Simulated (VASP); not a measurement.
Wanted: the native input for a VASP 6.6.1 run.

- Task: single point
- Functional: PBE
- Potentials or basis: VASP PAW PBE potentials, release 64 (Sc_sv, Cu)
- Cutoff: 520 eV
- k mesh: 6 × 6 × 6
- Occupations: gaussian, width 0.1 eV
- Spin: no spin polarisation
- Dipole correction: no
- Further INCAR settings: ALGO = Fast; EDIFF = 1e-06; NBANDS = 36

The structure of Sc3Cu2 lies in POSCAR:

```
Sc3Cu2
1.0
    1.7516135700      1.0112945600      7.8867570600
   -1.7516135700      1.0112945600      7.8867570600
    0.0000000000     -2.0225891300      7.8867570600
Sc Cu
3 2
Direct
    0.2144860000      0.2144860000      0.2144860000
    0.7855140000      0.7855140000      0.7855140000
    0.0000000000      0.0000000000      0.0000000000
    0.5992919800      0.5992919800      0.5992919800
    0.4007080200      0.4007080200      0.4007080200
```

The cell was generated, and may not be a known phase.

The input as run:

INCAR

```
SYSTEM = Sc3Cu2
ALGO = Fast ; EDIFF = 1E-6
ENCUT = 520 ; GGA = PE
ISIF = 2 ; ISMEAR = 0
LASPH = .True. ; LCHARG = .False.
LREAL = .False. ; LWAVE = .False.
NBANDS = 36 ; NELM = 80
PREC = Accurate ; SIGMA = 0.1
```

KPOINTS

```
k-points
0
Gamma
  6 6 6
  0 0 0
```

Potentials or basis: VASP PAW PBE potentials, release 64 (Sc_sv, Cu).

Launch:

```bash
$ cat potpaw_PBE.64/Sc_sv/POTCAR potpaw_PBE.64/Cu/POTCAR > POTCAR
$ mpirun -np 1 vasp_std > vasp.out
```

Results of the run:

* Pressure: 25.0 GPa
* Largest force: 1.802 eV/Å
* Band gap on the k mesh: zero (an odd number of electrons rules out a gap without spin polarisation)

Caveat: the cell stands under pressure; forces of over 1 eV/Å act on the atoms, so gaps and moduli don't describe the material at rest.

Run time: 7.1 min on 1 thread of Intel(R) Xeon(R) 6975P-C (Granite Rapids) (shared host), peak memory 0.6 GiB.
